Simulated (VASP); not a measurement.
# Rh (Im-3m) in VASP: electric field gradients with PBEsol

Aim: the electric field gradients of Rh with PBEsol.

Everything below comes from runs of VASP 6.6.1. Logs are shortened: lines on timing, memory, paths and dates and some standing lists are left out, and cuts for length are marked.

### Step 1. The cell of the first run

It takes space group Im-3m (No. 229, cubic). Conventional cell: a = 3.111 Å, b = 3.111 Å, c = 3.111 Å, α = 90.00°, β = 90.00°, γ = 90.00°. Within 3.6 Å of Rh (site symmetry m-3m) lie 14 Rh at 2.69 to 3.11 Å.

This isn't the form of Rh at room conditions, which is fcc.

### Step 2. Electric field gradients, PBEsol (15.05 Å³/atom)

Input file INCAR:

```
SYSTEM = Rh
ALGO     = Normal         ! electronic algorithm
EDIFF    = 1E-8           ! SCF threshold, eV
ENCUT    = 400            ! plane-wave cutoff, eV
GGA      = PS             ! functional
GGA_COMPAT= .False.      
ISIF     = 2              ! what is computed and relaxed
ISMEAR   = -1             ! smearing method
LASPH    = .True.         ! aspherical terms in the spheres
LCHARG   = .False.        ! write CHGCAR
LEFG     = .True.       
LREAL    = .False.        ! projectors in reciprocal space
LWAVE    = .False.        ! write WAVECAR
NBANDS   = 14             ! bands
NELM     = 120            ! most SCF steps
PREC     = Accurate       ! precision mode
SIGMA    = 0.05           ! smearing width, eV
```

Input file KPOINTS:

```
k-points
0
Gamma
  16 16 16
  0 0 0
```

Input file POSCAR:

```
Rh
1.0
   -1.5554302917      1.5554302917      1.5554302917
    1.5554302917     -1.5554302917      1.5554302917
    1.5554302917      1.5554302917     -1.5554302917
Rh
1
Direct
    0.0000000000      0.0000000000      0.0000000000
```

Potentials or basis: VASP PAW PBE potentials, release 64 (Rh_pv).

The run is started by

```console
$ cat potpaw_PBE.64/Rh_pv/POTCAR > POTCAR
$ mpirun -np 1 vasp_std > vasp.out
```

OUTCAR:

```text
SYSTEM = Rh
   EDIFF = 1E-8
   ENCUT = 400
   GGA = PS
   ISIF = 2
   ISMEAR = -1
   LASPH = .True.
   LREAL = .False.
   NELM = 120
   PREC = Accurate

 ion  position               nearest neighbor table
   1  0.000  0.000  0.000-

  LATTYP: Found a body centered cubic cell.
 ALAT       =     3.1108605834

  Lattice vectors:

 A1 = (  -1.5554302917,   1.5554302917,   1.5554302917)
 A2 = (   1.5554302917,  -1.5554302917,   1.5554302917)
 A3 = (   1.5554302917,   1.5554302917,  -1.5554302917)

Analysis of symmetry for initial positions (statically):
=====================================================================
 Subroutine PRICEL returns:
 Original cell was already a primitive cell.

 Routine SETGRP: Setting up the symmetry group for a
 body centered cubic supercell.

 Subroutine GETGRP returns: Found 48 space group operations
 (whereof 48 operations were pure point group operations)
 out of a pool of 48 trial point group operations.

The static configuration has the point symmetry O_h .

Analysis of symmetry for dynamics (positions and initial velocities):
=====================================================================
 Subroutine PRICEL returns:
 Original cell was already a primitive cell.

 Routine SETGRP: Setting up the symmetry group for a
 body centered cubic supercell.

 Subroutine GETGRP returns: Found 48 space group operations
 (whereof 48 operations were pure point group operations)
 out of a pool of 48 trial point group operations.

The dynamic configuration has the point symmetry O_h .

 Subroutine INISYM returns: Found 48 space group operations
 (whereof 48 operations are pure point group operations),
 and found     1 'primitive' translations

----------------------------------------------------------------------------------------

                                     Primitive cell

  volume of cell :      15.0526

  direct lattice vectors                    reciprocal lattice vectors
    -1.555430292  1.555430292  1.555430292     0.000000000  0.321454457  0.321454457
     1.555430292 -1.555430292  1.555430292     0.321454457  0.000000000  0.321454457
     1.555430292  1.555430292 -1.555430292     0.321454457  0.321454457  0.000000000

  length of vectors
     2.694084293  2.694084293  2.694084293     0.454605253  0.454605253  0.454605253
[... 124 lines left out ...]

  energy without entropy =       -7.66354426  energy(sigma->0) =       -7.67603473

 E-fermi :  10.0114     XC(G=0): -13.6267

 val. band max:       10.0066206878   @ k =  -0.4375   0.5000   0.3750
 cond. band min:      10.0167022234   @ k =   0.3750   0.1250   0.0625
 fundamental gap:      0.0100815356
 Fermi energy:        10.0113902963

 k-point     1 :       0.0000    0.0000    0.0000
  band No.  band energies     occupation
      1     -35.8639      2.00000
      2     -35.8639      2.00000
      3     -35.8638      2.00000
      4       2.7785      2.00000
      5       7.4132      2.00000
      6       7.4132      2.00000
      7       7.4132      2.00000
      8       9.6361      1.99890
      9       9.6361      1.99890
     10      28.3132      0.00000
     11      28.3132      0.00000
     12      28.3132      0.00000
     13      31.0914      0.00000
     14      37.4735      0.00000
[... 377 lines left out ...]
      1     -36.2957      2.00000
      2     -36.0457      2.00000
      3     -35.9115      2.00000
      4       5.5803      2.00000
      5       6.4994      2.00000
      6       7.4253      2.00000
      7       9.2413      2.00000
      8      10.0355      0.76348
      9      12.1402      0.00000
     10      22.3999      0.00000
     11      23.9410      0.00000
     12      27.9093      0.00000
     13      31.0970      0.00000
     14      31.8566      0.00000

 [... further k-points ...]

------------------------ aborting loop because EDIFF is reached ----------------------------------------

  FORCE on cell =-STRESS in cart. coord.  units (eV):
  Direction    XX          YY          ZZ          XY          YZ          ZX
  --------------------------------------------------------------------------------------
  -------------------------------------------------------------------------------------
  Total       -1.7543533     -1.7543533     -1.7543533      0.0000000      0.0000000     -0.0000000
  in kB     -186.7308098   -186.7308098   -186.7308098      0.0000000      0.0000000     -0.0000000
  external PRESSURE =    -186.7308098 kB  Pullay stress =       0.0000000 kB

 VOLUME and BASIS-vectors are now :
 -----------------------------------------------------------------------------
  energy-cutoff  :      400.00
  volume of cell :       15.05
      direct lattice vectors                 reciprocal lattice vectors
    -1.555430292  1.555430292  1.555430292     0.000000000  0.321454457  0.321454457
     1.555430292 -1.555430292  1.555430292     0.321454457  0.000000000  0.321454457
     1.555430292  1.555430292 -1.555430292     0.321454457  0.321454457  0.000000000

 POSITION                                       TOTAL-FORCE (eV/Angst)
 -----------------------------------------------------------------------------------
      0.00000      0.00000      0.00000         0.000000      0.000000      0.000000
 -----------------------------------------------------------------------------------
    total drift:                                0.000000      0.000000     -0.000000

  FREE ENERGIE OF THE ION-ELECTRON SYSTEM (eV)
  ---------------------------------------------------
  free  energy   TOTEN  =        -7.6885252109 eV

  energy  without entropy=       -7.6635442559  energy(sigma->0) =       -7.67603473

 Electric field gradients (V/A^2)
---------------------------------------------------------------------
 ion       V_xx      V_yy      V_zz      V_xy      V_xz      V_yz
---------------------------------------------------------------------
   1       0.000    -0.000     0.000     0.001     0.001     0.001
---------------------------------------------------------------------

 Electric field gradients after diagonalization (V/A^2)
 (convention: |V_zz| > |V_xx| > |V_yy|)
----------------------------------------------------------------------
 ion       V_xx      V_yy      V_zz     asymmetry (V_yy - V_xx)/ V_zz
----------------------------------------------------------------------
   1      -0.001    -0.001     0.002       0.000
----------------------------------------------------------------------

           NMR quadrupolar parameters

 Cq : quadrupolar parameter    Cq=e*Q*V_zz/h
 eta: asymmetry parameters     (V_yy - V_xx)/ V_zz
 Q  : nuclear electric quadrupole moment in mb (millibarn)
----------------------------------------------------------------------
 ion       Cq(MHz)       eta       Q (mb)
----------------------------------------------------------------------
   1       0.000       0.000       1.000
----------------------------------------------------------------------
```

Wall time 15 s (1 thread of Intel Xeon 8481C, shared host); peak memory 0.13 GiB.

What came out:

* Free energy: -7.6885 eV
* Pressure: -18.7 GPa
* Band gap on the k mesh: zero (an odd number of electrons rules out a gap without spin polarisation)
* Largest electric field gradient by atom: under 0.05 V/Å² on every atom

Caveat: the cell stands under tension; the PAW data sets were made with another functional, which shifts forces and pressure a little.
